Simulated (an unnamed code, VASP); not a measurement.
## Two plane-wave programs on SiC

POSCAR

```
SiC
1.0
    0.0081525000      2.1740000000      2.1740000000
    2.1821525000      0.0000000000      2.1821525000
    2.1740000000      2.1740000000      0.0081525000
Si C
1 1
Direct
    0.0000000000      0.0000000000      0.0000000000
    0.7500000000      0.7500000000      0.7500000000
```

INCAR.step1

```
  ALGO = Normal
  EDIFF = 1E-4
  ENCUT = 520
  GGA = PE
  ISMEAR = 0
  LASPH = T
  LCHARG = F
  LREAL = F
  LWAVE = T
  NBANDS = 11
  NELM = 100
  PREC = Accurate
  SIGMA = 0.05
```

The input INCAR.step2:

```
  ALGO = Normal
  EDIFF = 1E-6
  ENCUT = 520
  ISIF = 2
  ISMEAR = 0
  ISTART = 1
  LASPH = T
  LCHARG = F
  LMIXTAU = T
  LREAL = F
  LWAVE = F
  METAGGA = R2SCAN
  NBANDS = 11
  NELM = 100
  PREC = Accurate
  SIGMA = 0.05
```

File KPOINTS:

```
k-points
0
Gamma
  12 12 12
```

Input for the unnamed code:

```yaml
crystal:
  lattice:
    - [0.0081525, 2.174, 2.174]
    - [2.1821525, 0.0, 2.1821525]
    - [2.174, 2.174, 0.0081525]
  atoms:
    - { symbol: Si, position: [0.0, 0.0, 0.0] }
    - { symbol: C, position: [0.75, 0.75, 0.75] }
basis:
  ecutwfc: 500
kpoints:
  mp_grid: { grid: [12, 12, 12] }
hamiltonian:
  xc: r2scan
scf:
  occupations: { method: gaussian, width: 0.05 }
output:
  forces: true
  stress: true
  eigenvalues: true
  write_density: true
  write_potential: true
  elf: true
  volumetric_format: npy
```

Change from the starting cell: strain +0.0075 x Voigt [0, 0, 0, 0, 1, 0], atoms carried along.

Alike in both runs: task single point; functional r2SCAN; k mesh 12 × 12 × 12; occupations gaussian, width 0.05 eV; no spin polarisation.

|  | VASP | unnamed code |
| --- | --- | --- |
| version | VASP 6.6.1 | unnamed code |
| potentials or method | VASP PAW PBE potentials, release 64 (Si, C) | scalar-relativistic, plane waves, PAW |
| plane-wave cutoff (eV) | 520 | 500 |
| valence electrons in the cell | 8 | 8 |

```tsv
	VASP	unnamed code	unnamed code less VASP
gap on the k mesh at the Fermi level (eV)	1.70	1.68	-0.011
least direct gap on the mesh (eV)	5.00	4.99	-0.013
pressure (GPa)	1.1	1.3	+0.19
traceless stress, the component that is largest in VASP (GPa)	-2.17	-2.16	+0.009
rms of the force components (eV/Å)	0.034	0.034	+0.0003
```

VASP's potentials were made for PBE, not for r2SCAN. Atom by atom the forces differ by 0.000 eV/Å (rms over components).

Run times:

|  | unnamed code | VASP |
| --- | --- | --- |
| wall time | 7.1 s | not given |
| run on | 1 thread | 1 core |
| processor | Intel Xeon 6975P-C (Granite Rapids) | AMD EPYC 7R43 (Zen 3) |
| launch command | `dft run input.yaml --threads 1 --pin off --max-ram 2560MiB --backend cpu --events-out ev --progress --plain --runs-dir out` | `mpirun -np 1 vasp_std > vasp.out` |

Each run was timed once on a host shared with other jobs, which can slow it. A time includes anything else that the run computed. The unnamed code was a development build.
